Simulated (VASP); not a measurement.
Set up this calculation in VASP 6.6.1, as the native input.

```
Task                   : single point
Functional             : PBE
Potentials or basis    : VASP PAW PBE potentials, release 64 (Ga_d, N)
Cutoff                 : 600 eV
k mesh                 : 12 × 12 × 6
Occupations            : gaussian, width 0.02 eV
Spin                   : no spin polarisation
Dipole correction      : no
Further INCAR settings : ALGO = Normal; EDIFF = 1e-06; NBANDS = 26
```

The structure of GaN lies in POSCAR:

```
GaN
1.0
    3.2183650295      0.0000000000      0.0000000000
   -1.6091825148      2.7871858742      0.0000000000
    0.0000000000      0.0000000000      5.2431431168
Ga N
2 2
Direct
    0.3333333333      0.6666666667      0.0006367346
    0.6666666667      0.3333333333      0.5006367346
    0.3333333333      0.6666666667      0.3773632654
    0.6666666667      0.3333333333      0.8773632654
```

One way to write it, as run:

INCAR

```
SYSTEM = GaN
  PREC = Accurate
  ENCUT = 600
  EDIFF = 1E-6
  ISMEAR = 0
  SIGMA = 0.02
  LREAL = .False.
  LASPH = .True.
  NELM = 120
  ALGO = Normal
  ISIF = 2
  LWAVE = .False.
  LCHARG = .False.
  GGA = PE
  NBANDS = 26
  GGA_COMPAT = .False.
```

KPOINTS

```
Automatic mesh
0
Gamma
  12 12 6
  0 0 0
```

Potentials or basis: VASP PAW PBE potentials, release 64 (Ga_d, N).

Command:

```bash
$ cat potpaw_PBE.64/Ga_d/POTCAR potpaw_PBE.64/N/POTCAR > POTCAR
$ mpirun -np 1 vasp_std > vasp.out
```

Results of the run:

```yaml
Pressure: 0.0 GPa
Band_gap_on_the_k_mesh: 1.72 eV
```

It took 2.2 min on 1 thread of Intel Xeon 8481C, with other jobs on the host, peak memory 0.24 GiB.
